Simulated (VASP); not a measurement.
Write the native input for VASP 6.6.1 that does the following.

```
Task                   : single point
Functional             : r2SCAN
Potentials or basis    : VASP PAW PBE potentials, release 64 (Na_pv, F)
Cutoff                 : 520 eV
k mesh                 : 6 × 6 × 6
Occupations            : gaussian, width 0.01 eV
Spin                   : no spin polarisation
Dipole correction      : no
Further INCAR settings : ALGO = Normal; EDIFF = 1e-06; NBANDS = 22
```

Crystal: NaF.

```
Na F
1.0
     3.78910    0.00000    0.00000
    -1.89455    3.28146    0.00000
     0.00000    0.00000    4.45847
Na F
2 2
Direct
  0.33333 0.66667 0.93750
  0.66667 0.33333 0.43750
  0.33333 0.66667 0.43750
  0.66667 0.33333 0.93750
```

These files were run (other wordings do the same):

POSCAR

```
NaF
1.0
    3.7891024092      0.0000000000      0.0000000000
   -1.8945512046      3.2814589439      0.0000000000
    0.0000000000      0.0000000000      4.4584692689
Na F
2 2
Direct
    0.3333333333      0.6666666667     -0.0625000000
    0.6666666667      0.3333333333      0.4375000000
    0.3333333333      0.6666666667      0.4375000000
    0.6666666667      0.3333333333      0.9375000000
```

INCAR.step1

```
SYSTEM = NaF
PREC = Accurate
ENCUT = 520
ISMEAR = 0
SIGMA = 0.01
LREAL = .False.
LASPH = .True.
NELM = 100
NBANDS = 22
GGA = PE
ALGO = Normal
EDIFF = 1E-4
LWAVE = .True.
LCHARG = .False.
```

INCAR.step2

```
SYSTEM = NaF
PREC = Accurate
ENCUT = 520
EDIFF = 1E-6
ISMEAR = 0
SIGMA = 0.01
LREAL = .False.
LASPH = .True.
NELM = 100
ALGO = Normal
ISIF = 2
LWAVE = .False.
LCHARG = .False.
METAGGA = R2SCAN
LMIXTAU = .True.
NBANDS = 22
ISTART = 1
```

KPOINTS

```
Automatic mesh
0
Gamma
  6 6 6
  0 0 0
```

Potentials or basis: VASP PAW PBE potentials, release 64 (Na_pv, F).

Command:

```sh
$ cat potpaw_PBE.64/Na_pv/POTCAR potpaw_PBE.64/F/POTCAR > POTCAR
$ cp INCAR.step1 INCAR
$ mpirun -np 1 vasp_std > vasp.out
$ cp INCAR.step2 INCAR
$ mpirun -np 1 vasp_std > vasp.out
```

It gave:

- Pressure: 2.7 GPa
- Band gap on the k mesh: 6.55 eV

Caveat: the structure was generated, so it needn't be the stable form of NaF; the PAW data sets were made with another functional, which shifts forces and pressure a little.

Run time: 58 s on 1 thread of Intel(R) Xeon(R) 6975P-C (Granite Rapids), on a shared host, peak memory 0.18 GiB.
